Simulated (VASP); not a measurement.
V:

```
CELL_PARAMETERS angstrom
0.00000 1.89500 1.89500
1.89500 0.00000 1.89500
1.89500 1.89500 0.00000
ATOMIC_POSITIONS crystal
V 0.00000 0.00000 0.00000
```

This isn't the form of V at room conditions, which is bcc.

Base run:

| Quantity | Value |
| --- | --- |
| Program | VASP 6.6.1 |
| Functional | r2SCAN |
| Dispersion | rVV10 |
| Potentials or basis | VASP PAW PBE potentials, release 64 (V_sv) |
| Cutoff | 520 eV |
| k mesh | 12 × 12 × 12 |
| Occupations | tetrahedron |
| Spin | collinear spin, ferromagnetic start |
| Starting moments | [2.0] μB |
| Hubbard terms | V d U = 5.0 eV |

Its results: pressure 66.8 GPa; net moment 3.00 μB per cell; site moments V +2.70 μB.

Question: The run is repeated on the same cell with these changes: occupations from tetrahedron to fermi-dirac, width 0.1 eV; hubbard terms from V d U = 5.0 eV to V d U = 5.3 eV. What comes out?

Answer: Pressure 67.6 GPa; net moment 2.98 μB per cell; site moments V +2.70 μB.

Caveats: the cell stands under pressure; the PAW data sets were made with another functional, which shifts forces and pressure a little; the U is typed as a test and isn't derived for this compound; tetrahedron occupations give inexact forces and stress in metals (at least some runs).

Of two timed runs behind this, the shorter took 71 s of wall time and the longer 74 s, on one MPI rank of AMD EPYC 9R45 (Zen 5). Launch command: `mpirun -np 1 vasp_std > vasp.out`. The hosts were shared with other jobs.
